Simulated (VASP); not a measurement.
**TiNi: single point with LDA**

TiNi:

```xyz
2
Lattice="3.0657 0.0000 0.0000 0.0000 3.0657 0.0000 0.0000 0.0000 3.0657" Properties=species:S:1:pos:R:3 pbc="T T T"
Ti    1.5329    1.5329    1.5329
Ni    0.0000    0.0000    0.0000
```

```
Program                : VASP 6.6.1
Task                   : single point
Functional             : LDA
Potentials or basis    : VASP PAW LDA potentials, release 64 (Ti_sv, Ni)
Cutoff                 : 600 eV
k mesh                 : 9 × 9 × 9
Occupations            : fermi-dirac, width 0.05 eV
Spin                   : collinear spin, ferromagnetic start
Starting moments       : [0.0, 1.5] μB
Dipole correction      : no
Further INCAR settings : ALGO = Normal; EDIFF = 1e-06; NBANDS = 22
```

```
Pressure                                              : -18.4 GPa
Band gap on the k mesh                                : zero (filled and empty bands overlap)
Net moment                                            : 0.00 μB per cell
Valence electrons inside the program's atomic spheres : Ti 10.19; Ni 9.29
```

Levels at points of the mesh, in eV from the Fermi level:
Spin up:
```
           k point  band 7  band 8  band 9  band 10  band 11  band 12  band 13  band 14  band 15  band 16
(0.00, 0.00, 0.00)   -3.52   -1.85   -1.85    -1.85     0.39     0.39     2.33     2.33     2.33     8.19
```
Spin down:
```
           k point  band 8  band 9  band 10  band 11  band 12  band 13  band 14  band 15
(0.00, 0.00, 0.00)   -1.85   -1.85    -1.85     0.39     0.39     2.33     2.33     2.33
```

It took 41 s on 1 thread of Intel Xeon 8481C (shared host), peak memory 0.16 GiB.

Caveat: the cell stands under tension; the moments typed at the start vanished in this run.
